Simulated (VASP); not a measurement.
A run of VASP 6.6.1 is set up as follows.

Contents of INCAR:

```
PREC = Accurate
ENCUT = 520
EDIFF = 1E-6
ISMEAR = -1
SIGMA = 0.05
LREAL = Auto
LASPH = T
NELM = 150
ALGO = Normal
ISIF = 2
LWAVE = F
LCHARG = F
ISPIN = 2
MAGMOM = 0 0 0 0 0 0 0 0 0 0 0 0 0 0 0 0 0 0 0 0 0 0 0 0 0 0 0 0 0 0 0 0 0 0 0 0 0 0 0 0 0 0 0 0 0 0 0 0 0 0 0 0 0 0 0 0 0 0 0 0 0 0 0 0 0 0 0 0 0 0 0 0 0 0 0 0 0 0 0 0 0 0 0 0 0 0 0 0 0 0 0 0 0 0 0 0 0 0 0 0 0 0 0 0 0 0 0 0 0 0 0 0 0 0 0 0 0 0 0 0 0 0 0 0 0 0 0 0 0 0 0 0 0 0 0.143 0 0 0 0 0 0 0 0 0 0 0 0 0 0.143 0.143 0 0 0 0 0 0 0 0 0 0 0 0 0 0 0 0 0 0 0 0 0 0 0 0 0 0.143 0 0 0.143 0 0 0 0 0 0 0 0 0 0 0 0 0 0 0 0 0 0 0 0 0 0 0 0.143 0 0 0 0 0 0 0 0 0.143 0 0 0 0
LORBIT = 11
GGA = PS
NELECT = 857.0
NBANDS = 548
LUSENCCL = F
```

Contents of KPOINTS:

```
Automatic mesh
0
Gamma
  1 1 1
```

POSCAR

```
Mg109O107
1.0
   12.6432110000      0.0000000000      0.0000000000
    0.0000000000     12.6432110000      0.0000000000
    0.0000000000      0.0000000000     12.6432110000
O Mg
107 109
Direct
    0.1663010000      0.0003620000      0.0003270000
    0.1663410000      0.0004460000      0.3335090000
    0.1664190000      0.0000200000      0.6668020000
    0.1663630000      0.3335570000      0.0004360000
    0.1670390000      0.3339040000      0.3338590000
    0.1663700000      0.3334080000      0.6669910000
[... 208 lines left out ...]
    0.6683020000      0.8356930000      0.5005650000
    0.6671850000      0.8345910000      0.8345500000
```

Potentials or basis: VASP PAW PBE potentials, release 64 (O, Mg).

Launch:

```console
$ cat potpaw_PBE.64/O/POTCAR potpaw_PBE.64/Mg/POTCAR > POTCAR
$ mpirun -np 1 vasp_gam > vasp.out
```

**Question.** What does it give for the site moments?

**Answer.** O +0.00, +0.02, -0.00 (each value once); Mg +0.00, -0.00, +0.09, +0.01 (each value once) μB.

**Question.** What does it give for the largest force?

**Answer.** 0.037 eV/Å.

**Question.** Estimate the net moment.

**Answer.** 1.00 μB per cell.

Caveat: the k points lie up to 0.50 Å⁻¹ apart; the cell carries a net charge on a neutralising background, which shifts energy and pressure; the PAW data sets were made with another functional, which shifts forces and pressure a little.

Timing: the PBEsol single point behind this (216 atoms in its input) took 12 min of wall time on one NVIDIA H100 GPU, with one MPI rank of AMD EPYC 7R13 (Zen 3). The host and GPU were shared, so the time is rough.
